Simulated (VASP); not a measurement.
Here is a VASP 6.6.1 calculation.

Contents of INCAR:

```
ALGO = Normal
EDIFF = 1E-7
EDIFFG = -0.01
ENCUT = 600
GGA = PE
IBRION = 2
ISIF = 4
ISMEAR = 0
ISPIN = 2
KPAR = 4
LASPH = T
LCHARG = F
LMAXMIX = 4
LORBIT = 11
LREAL = F
LWAVE = F
MAGMOM = 0.05 0.05 0 0 0 0
NELM = 150
NSW = 60
PREC = Accurate
SIGMA = 0.05
```

File KPOINTS:

```
k-points
0
Gamma
  10 10 2
```

Contents of POSCAR:

```
WSe2
1.0
    3.3007829986      0.0000000000      0.0000000000
   -1.6503914993      2.8585619291      0.0000000000
    0.0000000000      0.0000000000     14.6038518415
W Se
2 4
Direct
    0.3333333333      0.6666666667      0.2500000000
    0.6666666667      0.3333333333      0.7500000000
    0.3333333333      0.6666666667      0.6356493092
    0.6666666667      0.3333333333      0.1356493092
    0.3333333333      0.6666666667      0.8643506908
    0.6666666667      0.3333333333      0.3643506908
```

Potentials or basis: VASP PAW PBE potentials, release 64 (W_sv, Se).

The run is started by

```bash
$ cat potpaw_PBE.64/W_sv/POTCAR potpaw_PBE.64/Se/POTCAR > POTCAR
$ mpirun -np 4 vasp_std > vasp.out
```

Task: Predict the net moment.

Result: 0.00 μB per cell.

Task: What does it give for the band gap on the k mesh?

Result: 1.44 eV (least direct gap 1.79 eV).

Step by step:
```tsv
step	energy change (eV)	largest force (eV/Å)	pressure (GPa)	volume (Å³)
1	0.0000	0.3140	2.37	137.79
2	-0.0096	0.0234	1.16	137.79
3	-0.0096	0.0246	1.16	137.79
4	-0.0145	0.0171	0.79	137.79
5	-0.0173	0.0049	0.17	137.79
```

Caveat: spin-orbit coupling is left out, which moves the levels of the heavy elements; this functional lacks dispersion, which binds layers or chains, so the pressure and a relaxed spacing across them are unreliable. A k mesh can miss the band edges.

Timing: the PBE cell relaxation behind this (6 atoms in its input) needed 9 min on 4 MPI ranks of virtual AMD Turin. The host was shared with other jobs.
